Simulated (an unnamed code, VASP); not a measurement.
## Two plane-wave programs on Ga3As

```xyz
4
Lattice="4.9078 0.0000 0.0000 -2.4539 4.2503 0.0000 0.0000 0.0000 4.9174" Properties=species:S:1:pos:R:3 pbc="T T T"
Ga    0.0000    2.8335    0.0000
Ga    2.4539    1.4168    0.0000
Ga    0.0000    0.0000    0.0000
As    0.0000    0.0000    2.4587
```

Alike in both runs: functional PBE; k mesh 12 × 12 × 10; occupations gaussian, width 0.1 eV; no spin polarisation.

The unnamed code relaxed the structure, and its values are those at the end. VASP's run is a single point on that final structure, the one shown.

```csv
,VASP,unnamed code
version,VASP 6.6.1,unnamed code
potentials or method,"VASP PAW PBE potentials, release 64 (Ga_d, As)","scalar-relativistic, plane waves, PAW"
plane-wave cutoff (eV),520,420
valence electrons in the cell,44,54
```

```tsv
	VASP	unnamed code	unnamed code less VASP
gap on the k mesh at the Fermi level (eV)	none	none	-
pressure (GPa)	0.1	0.0	-0.08
```

A gap of «none» marks a metal or a gap that the smearing closes. VASP's potentials hold 44 valence electrons a cell and the unnamed code's 54, so a difference there can come from the potentials and not from the codes.

Cost of the runs:

|  | unnamed code | VASP |
| --- | --- | --- |
| wall time | 74 s | not given |
| run on | 1 thread | 1 core |
| processor | Intel Xeon Platinum 8259CL (Skylake/Cascade Lake) | Intel Xeon 6975P-C (Granite Rapids) |
| launch command | `dft run input.yaml --threads 1 --pin off --max-ram 2560MiB --backend cpu --events-out ev --progress --plain --runs-dir out` | `mpirun -np 1 vasp_std > vasp.out` |

Each time is that of a single run on a host shared with other jobs, which can slow it. The unnamed code's time covers its whole relaxation, of 4 steps. The unnamed code was a development build.
